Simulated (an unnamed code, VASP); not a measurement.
# One calculation of TiO2, two programs

```
CELL_PARAMETERS angstrom
4.49765 -1.49392 0.00000
4.49765 1.49392 0.00000
-0.88269 0.00000 5.08413
ATOMIC_POSITIONS crystal
Ti 0.27343 0.27343 0.26228
Ti 0.72657 0.72657 0.73772
O 0.64306 0.64306 0.38162
O 0.13908 0.13908 0.88555
O 0.35694 0.35694 0.61838
O 0.86092 0.86092 0.11445
```

Change from the starting cell: the structure that the rattled cell fell into.

Alike in both runs: task relaxation of cell and atoms; functional PBE; dispersion D3(BJ); k mesh 8 × 8 × 6; occupations gaussian, width 0.02 eV; no spin polarisation.

```csv
,VASP,unnamed code
version,VASP 6.6.1,unnamed code
potentials or method,"VASP PAW PBE potentials, release 64 (Ti_sv, O)","scalar-relativistic, plane waves, PAW"
plane-wave cutoff (eV),600,420
valence electrons in the cell,48,48
```

VASP gave:

| Property | Result |
| --- | --- |
| gap on the k mesh at the Fermi level, each at its own relaxed structure (eV) | 2.66 |
| relaxed volume (Å³/atom) | 11.31 |
| relaxed length of the cell vector where the two differ most in proportion (Å) | 4.704 |

Q: Estimate the unnamed code's values.

A: gap on the k mesh at the Fermi level, each at its own relaxed structure (eV): 2.73; relaxed volume (Å³/atom): 11.38; relaxed length of the cell vector where the two differ most in proportion (Å): 4.738.

Time and hardware:

|  | VASP | unnamed code |
| --- | --- | --- |
| wall time | not given | 32 s |
| run on | 1 core | 1 thread |
| processor | Intel Xeon 8259CL | Arm Neoverse V2 |
| launch command | `mpirun -np 1 vasp_std > vasp.out` | `dft run input.yaml --threads 1 --pin off --max-ram 2560MiB --backend cpu --events-out ev --progress --plain --runs-dir out` |

Each time is that of a single run on a shared host, so it is rough. The unnamed code's time covers its whole relaxation, of 3 steps. The unnamed code was a development build. These times show the scale of the cost.
